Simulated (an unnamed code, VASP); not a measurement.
## One calculation of Be3H2, two programs

```
Be H
1.0
     1.30128    0.75130    6.03211
    -1.30128    0.75130    6.03211
     0.00000   -1.50259    6.03211
Be H
3 2
Direct
  0.00000 0.00000 0.00000
  0.20950 0.20950 0.20950
  0.79050 0.79050 0.79050
  0.40000 0.40000 0.40000
  0.60000 0.60000 0.60000
```

Alike in both runs: task relaxation of cell and atoms; functional PBE; k mesh 6 × 6 × 6; occupations gaussian, width 0.1 eV; no spin polarisation.

|  | VASP | unnamed code |
| --- | --- | --- |
| version | VASP 6.6.1 | unnamed code |
| potentials or method | VASP PAW PBE potentials, release 64 (Be, H) | scalar-relativistic, plane waves, PAW |
| plane-wave cutoff (eV) | 600 | 420 |
| valence electrons in the cell | 8 | 8 |

```csv
,VASP,unnamed code,unnamed code less VASP
"gap on the k mesh at the Fermi level, each at its own relaxed structure (eV)",none,none,-
relaxed volume (Å³/atom),6.32,6.31,-0.008
relaxed length of the cell vector where the two differ most in proportion (Å),6.045,6.055,+0.0107
```

A gap of «none» marks a metal or a gap that the smearing closes.

The k mesh is coarse, so the values compare programs but aren't converged.

Time and hardware:

- unnamed code: 3.4 s of wall time on 1 thread of an Intel Xeon 6975P-C (Granite Rapids), started by `dft run input.yaml --threads 1 --pin off --max-ram 2560MiB --backend cpu --events-out ev --progress --plain --runs-dir out`.

Each run was timed once on a host shared with other jobs, which can slow it. The unnamed code's time covers its whole relaxation, of 7 steps. The unnamed code was a development build.
